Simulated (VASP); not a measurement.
# Ge3C3N8 (Pm) in VASP: single point with PBE

Aim: the single point of Ge3C3N8 with PBE.

Program: VASP 6.6.1. These are calculated values, not measurements. Logs are shortened: lines on timing, memory, paths and dates and some standing lists are left out, and cuts for length are marked.

### Step 1. The cell of the first run

The structure is monoclinic, space group Pm (No. 6). The conventional cell has a = 7.017 Å, b = 2.796 Å, c = 7.297 Å, α = 90.00°, β = 112.44°, γ = 90.00°. Within 2.3 Å of Ge (site symmetry m) lie 4 N at 1.75 to 1.92 Å. Within 2.4 Å of Ge (site symmetry m) lie 4 N at 1.79 to 1.84 Å. Within 2.4 Å of Ge (site symmetry m) lie 4 N at 1.81 to 1.91 Å. C (site symmetry m) has 3 N at 1.28 to 1.56 Å within 1.7 Å. Within 1.8 Å of C (site symmetry m) lie 4 N at 1.37 to 1.68 Å. C (site symmetry m) has 4 N at 1.31 to 1.73 Å within 1.8 Å. N (site symmetry m) has 1 C at 1.43 Å and 2 Ge at 1.87 to 1.91 Å within 2.0 Å. Within 1.7 Å of N (site symmetry m) lie 1 C at 1.31 Å.

### Step 2. Single point, PBE

INCAR reads:

```
PREC     = Accurate       # precision mode
ENCUT    = 600            # plane-wave cutoff, eV
EDIFF    = 1E-6           # SCF threshold, eV
ISMEAR   = -1             # smearing method
SIGMA    = 0.02           # smearing width, eV
LREAL    = F              # projectors in reciprocal space
LASPH    = T              # aspherical terms in the spheres
NELM     = 120            # most SCF steps
ALGO     = Normal         # electronic algorithm
ISIF     = 2              # what is computed and relaxed
LWAVE    = F              # write WAVECAR
LCHARG   = F              # write CHGCAR
GGA      = PE             # functional
NBANDS   = 60             # bands
GGA_COMPAT= F
```

KPOINTS reads:

```
regular mesh
0
Gamma
  4 10 4
```

POSCAR reads:

```
Ge3C3N8
1.0
    7.2764383840      0.0000000000      0.5483706601
    0.0000000000      2.7958692431      0.0000000000
   -3.1582549545      0.0000000000      6.2665360765
Ge C N
3 3 8
Direct
    0.6021504037      0.5000000000      0.8056898781
    0.7619765282      0.0000000000      0.2462659169
    0.1785227957      0.5000000000      0.3600256961
    0.9110558142      0.0000000000      0.7204702244
    0.2316770301      0.5000000000      0.7924827418
    0.3746986861      0.0000000000      0.1534069351
    0.3288573769      0.5000000000      0.6506317776
    0.5462322758      0.0000000000      0.3079902306
    0.8093107601      0.5000000000      0.7000223178
    0.6885119425      0.0000000000      0.9651409147
    0.0941015602      0.0000000000      0.7445848990
    0.9254872215      0.5000000000      0.3463757165
    0.2032076954      0.0000000000      0.2079842450
    0.3442099098      0.5000000000     -0.0010714936
```

Potentials or basis: VASP PAW PBE potentials, release 64 (Ge_d, C, N).

Command:

```console
$ cat potpaw_PBE.64/Ge_d/POTCAR potpaw_PBE.64/C/POTCAR potpaw_PBE.64/N/POTCAR > POTCAR
$ mpirun -np 1 vasp_std > vasp.out
```

OUTCAR:

```text
PREC = Accurate
   ENCUT = 600
   EDIFF = 1E-6
   ISMEAR = -1
   LREAL = F
   LASPH = T
   NELM = 120
   ISIF = 2
   GGA = PE

 ion  position               nearest neighbor table
   1  0.602  0.500  0.806-  10 1.75  10 1.75   7 1.87   9 1.92
   2  0.762  0.000  0.246-   8 1.79  12 1.80  12 1.80  10 1.84
   3  0.179  0.500  0.360-  13 1.81  13 1.81  12 1.81   7 1.91
   4  0.911  0.000  0.720-  11 1.28   9 1.56   9 1.56
   5  0.232  0.500  0.792-  14 1.37   7 1.43  11 1.68  11 1.68
   6  0.375  0.000  0.153-   8 1.31  13 1.44  14 1.73  14 1.73
   7  0.329  0.500  0.651-   5 1.43   1 1.87   3 1.91
   8  0.546  0.000  0.308-   6 1.31   2 1.79
   9  0.809  0.500  0.700-   4 1.56   4 1.56   1 1.92
  10  0.689  0.000  0.965-   1 1.75   1 1.75   2 1.84
  11  0.094  0.000  0.745-   4 1.28   5 1.68   5 1.68
  12  0.925  0.500  0.346-   2 1.80   2 1.80   3 1.81
  13  0.203  0.000  0.208-   6 1.44   3 1.81   3 1.81
  14  0.344  0.500  0.999-   5 1.37   6 1.73   6 1.73

  LATTYP: Found a simple monoclinic cell.
 ALAT       =     7.0174104024
 B/A-ratio  =     0.3984189441
 C/A-ratio  =     1.0398525957
 COS(beta)  =    -0.3816789516

  Lattice vectors:

 A1 = (  -3.1582549545,   0.0000000000,   6.2665360765)
 A2 = (   0.0000000000,  -2.7958692431,   0.0000000000)
 A3 = (   7.2764383840,   0.0000000000,   0.5483706601)

Analysis of symmetry for initial positions (statically):
=====================================================================
 Subroutine PRICEL returns:
 Original cell was already a primitive cell.

 Routine SETGRP: Setting up the symmetry group for a
 simple monoclinic supercell.

 Subroutine GETGRP returns: Found  2 space group operations
 (whereof  2 operations were pure point group operations)
 out of a pool of  4 trial point group operations.

The static configuration has the point symmetry C_1h.

Analysis of symmetry for dynamics (positions and initial velocities):
=====================================================================
 Subroutine PRICEL returns:
 Original cell was already a primitive cell.

 Routine SETGRP: Setting up the symmetry group for a
 simple monoclinic supercell.

 Subroutine GETGRP returns: Found  2 space group operations
 (whereof  2 operations were pure point group operations)
 out of a pool of  4 trial point group operations.

The dynamic configuration has the point symmetry C_1h.

 Subroutine INISYM returns: Found  2 space group operations
 (whereof  2 operations are pure point group operations),
 and found     1 'primitive' translations

----------------------------------------------------------------------------------------

                                     Primitive cell

  volume of cell :     132.3284

  direct lattice vectors                    reciprocal lattice vectors
     7.276438384  0.000000000  0.548370660     0.132401049  0.000000000  0.066728455
     0.000000000  2.795869243  0.000000000     0.000000000  0.357670518  0.000000000
    -3.158254954  0.000000000  6.266536077    -0.011586122  0.000000000  0.153738535

  length of vectors
     7.297072422  2.795869243  7.017410402     0.148265722  0.357670518  0.154174496

  position of ions in fractional coordinates (direct lattice)
     0.602150404  0.500000000  0.805689878
     0.761976528  0.000000000  0.246265917
     0.178522796  0.500000000  0.360025696
     0.911055814  0.000000000  0.720470224
     0.231677030  0.500000000  0.792482742
     0.374698686  0.000000000  0.153406935
     0.328857377  0.500000000  0.650631778
     0.546232276  0.000000000  0.307990231
     0.809310760  0.500000000  0.700022318
     0.688511942  0.000000000  0.965140915
     0.094101560  0.000000000  0.744584899
     0.925487221  0.500000000  0.346375716
     0.203207695  0.000000000  0.207984245
     0.344209910  0.500000000  0.998928506

  ion indices of the primitive-cell ions
   primitive index   ion index
                 1           1
                 2           2
                 3           3
                 4           4
                 5           5
                 6           6
                 7           7
                 8           8
                 9           9
                10          10
                11          11
                12          12
                13          13
                14          14

----------------------------------------------------------------------------------------

 KPOINTS: regular mesh

Automatic generation of k-mesh.
 Grid dimensions read from file:
 generate k-points for:    4   10    4

 Generating k-lattice:

  Cartesian coordinates                     Fractional coordinates (reciprocal lattice)
     0.033100262  0.000000000  0.016682114     0.250000000  0.000000000  0.000000000
     0.000000000  0.035767052  0.000000000     0.000000000  0.100000000  0.000000000
    -0.002896530  0.000000000  0.038434634     0.000000000  0.000000000  0.250000000

  Length of vectors
     0.037066431  0.035767052  0.038543624

  Shift w.r.t. Gamma in fractional coordinates (k-lattice)
     0.000000000  0.000000000  0.000000000

 Subroutine IBZKPT returns following result:
 ===========================================

 Found     60 irreducible k-points:

 Following reciprocal coordinates:
            Coordinates               Weight
  0.000000  0.000000  0.000000      1.000000
  0.250000  0.000000  0.000000      2.000000
  0.500000  0.000000  0.000000      1.000000
  0.000000  0.100000  0.000000      2.000000
  0.250000  0.100000  0.000000      4.000000
  0.500000  0.100000  0.000000      2.000000
[... 16 lines left out ...]
  0.000000  0.100000  0.250000      4.000000
  0.250000  0.100000  0.250000      4.000000
 [... further k-points ...]
   k-points           NKPTS =     60   k-points in BZ     NKDIM =     60   number of bands    NBANDS=     60
   number of dos      NEDOS =    301   number of ions     NIONS =     14
   total plane-waves  NPLWV =  80640
   dimension x,y,z NGX =    60 NGY =   24 NGZ =   56
   dimension x,y,z NGXF=   120 NGYF=   48 NGZF=  112
   ions per type =               3   3   8
   NGX,Y,Z   is equivalent  to a cutoff of  13.67, 14.27, 13.27 a.u.
   NGXF,Y,Z  is equivalent  to a cutoff of  27.34, 28.54, 26.53 a.u.
 SYSTEM =  unknown system
   PREC   = accura    normal or accurate (medium, high low for compatibility)
   ISTART =      0    job   : 0-new  1-cont  2-samecut
   ICHARG =      2    charge: 1-file 2-atom 10-const
   ISPIN  =      1    spin polarized calculation?
   LNONCOLLINEAR =      F non collinear calculations
   LSORBIT =      F    spin-orbit coupling
   LASPH  =      T    aspherical Exc in radial PAW
   ENCUT  =  600.0 eV  44.10 Ry    6.64 a.u.  14.57  5.58 14.02*2*pi/ulx,y,z
   NELM   =    120;   NELMIN=  2; NELMDL= -5     # of ELM steps
   EDIFF  = 0.1E-05   stopping-criterion for ELM
   LREAL  =      F    real-space projection
   EDIFFG = 0.1E-04   stopping-criterion for IOM
   NSW    =      0    number of steps for IOM
   IBRION =     -1    ionic relax: 0-MD 1-quasi-New 2-CG
   NFREE  =      0    steps in history (QN), initial steepest desc. (CG)
   ISIF   =      2    stress and relaxation
   ISYM   =      2    0-nonsym 1-usesym 2-fastsym
   POTIM  = 0.5000    time-step for ionic-motion
   TEBEG  =    0.0;   TEEND  =   0.0 temperature during run
   PSTRESS=    0.0 pullay stress
   NELECT =      94.0000    total number of electrons
   NUPDOWN=      -1.0000    fix difference up-down
   EMIN   =  10.00;   EMAX   =-10.00  energy-range for DOS
   EFERMI =   0.00;   METHOD = LEGACY
   ISMEAR =    -1;   SIGMA  =   0.02  broadening in eV -4-tet -1-fermi 0-gaus
   EFERMI_NEDOS =   21; number of points for ismear=-14 and -15
   IALGO  =     38    algorithm
   IMIX   =      4    mixing-type and parameters
     AMIX     =   0.40;   BMIX     =  1.00
     AMIX_MAG =   1.60;   BMIX_MAG =  1.00
  volume/ion in A,a.u.               =       9.45        63.79
  Fermi-wavevector in a.u.,A,eV,Ry     =   1.460718  2.760357 29.030721  2.133698
  Thomas-Fermi vector in A             =   2.577135
   LORBIT       =      0    0 simple, 1 ext, 2 COOP (PROOUT), +10 PAW based schemes
   GGA     = PE    functional components
   LHFCALC =     F    Hartree Fock is set to
   AEXX    =    0.0000 exact exchange contribution
   IVDW    =     0    specifies the selected vdW correction
   LEPSILON=     F    determine dielectric tensor
   LRPA    =     F    only Hartree local field effects (RPA)
 non-spin polarized calculation
  energy-cutoff  :      600.00
  volume of cell :      132.33
 maximum number of plane-waves:      4474
 NGX is ok and might be reduce to    60
   NGX = 29   NGY = 11   NGZ = 29

 number of electron      94.0000010 magnetization

 Free energy of the ion-electron system (eV)
  ---------------------------------------------------
  ext. energy  EPLUGINS =         0.00000000
  ---------------------------------------------------
  free energy    TOTEN  =       -99.28636342 eV

  energy without entropy =      -99.28456808  energy(sigma->0) =      -99.28546575

 E-fermi :   6.9094     XC(G=0): -11.4754

 val. band max:        6.8910359755   @ k =   0.5000   0.0000   0.5000
 cond. band min:       6.9172870898   @ k =   0.5000   0.0000   0.0000
 fundamental gap:      0.0262511143
 Fermi energy:         6.9094330269

 k-point     1 :       0.0000    0.0000    0.0000
  band No.  band energies     occupation
      1     -19.0938      2.00000
      2     -19.0610      2.00000
      3     -18.9011      2.00000
      4     -18.8711      2.00000
      5     -18.8410      2.00000
      6     -18.8335      2.00000
[... 1477 lines left out ...]
     58      13.3746      0.00000
     59      13.7082      0.00000

 [... further k-points ...]

 [bands above 59 left out]

------------------------ aborting loop because EDIFF is reached ----------------------------------------

  FORCE on cell =-STRESS in cart. coord.  units (eV):
  Direction    XX          YY          ZZ          XY          YZ          ZX
  --------------------------------------------------------------------------------------
  -------------------------------------------------------------------------------------
  Total        5.3667628      4.2278502      4.7614168      0.0000000      0.0000000      0.4028041
  in kB       64.9785487     51.1890655     57.6492693      0.0000000      0.0000000      4.8769852
  external PRESSURE =      57.9389612 kB  Pullay stress =       0.0000000 kB

 VOLUME and BASIS-vectors are now :
 -----------------------------------------------------------------------------
  energy-cutoff  :      600.00
  volume of cell :      132.33
      direct lattice vectors                 reciprocal lattice vectors
     7.276438384  0.000000000  0.548370660     0.132401049  0.000000000  0.066728455
     0.000000000  2.795869243  0.000000000     0.000000000  0.357670518  0.000000000
    -3.158254954  0.000000000  6.266536077    -0.011586122  0.000000000  0.153738535

 POSITION                                       TOTAL-FORCE (eV/Angst)
 -----------------------------------------------------------------------------------
      1.83694      1.39793      5.37909        -0.006807      0.000000     -0.215183
      4.76670      0.00000      1.96108        -0.009997      0.000000      0.008107
      0.16196      1.39793      2.35401         0.045975      0.000000      0.118988
      4.35381      0.00000      5.01445        -0.661262      0.000000     -0.132132
     -0.81708      1.39793      5.09317        -0.147134      0.000000     -0.164482
      2.24197      0.00000      1.16680        -0.076628      0.000000     -0.315055
      0.33805      1.39793      4.25754        -0.059288      0.000000     -0.015732
      3.00191      0.00000      2.22957        -0.059627      0.000000      0.380829
      3.67805      1.39793      4.83052         0.291239      0.000000     -0.060905
      1.96175      0.00000      6.42565         0.130429      0.000000      0.153205
     -1.66686      0.00000      4.71757         0.482939      0.000000      0.119980
      5.64031      1.39793      2.67809        -0.005915      0.000000      0.204093
      0.82176      0.00000      1.41477         0.070455      0.000000     -0.291642
     -0.65025      1.39793      6.44858         0.005621      0.000000      0.209930
 -----------------------------------------------------------------------------------
    total drift:                                0.000930      0.000000     -0.000405

  FREE ENERGIE OF THE ION-ELECTRON SYSTEM (eV)
  ---------------------------------------------------
  free  energy   TOTEN  =       -99.2863634167 eV

  energy  without entropy=      -99.2845680801  energy(sigma->0) =      -99.28546575
```

Run time: 19 min. Hardware: 1 thread of Intel Xeon 8259CL, shared host; peak memory 0.56 GiB.

What came out:

```
Free energy            : -99.2864 eV
Pressure               : 5.8 GPa
Largest force          : 0.674 eV/Å
Band gap on the k mesh : 0.03 eV (least direct gap 0.07 eV)
```

Forces on the atoms (eV/Å):
```
Ge  -0.007  0.000 -0.215
Ge  -0.010  0.000  0.008
Ge   0.046  0.000  0.119
C   -0.661  0.000 -0.132
C   -0.147  0.000 -0.164
C   -0.077  0.000 -0.315
N   -0.059  0.000 -0.016
N   -0.060  0.000  0.381
N    0.291  0.000 -0.061
N    0.130  0.000  0.153
N    0.483  0.000  0.120
N   -0.006  0.000  0.204
N    0.070  0.000 -0.292
N    0.006  0.000  0.210
```

Caveat: the cell stands under pressure. A k mesh can miss the band edges.
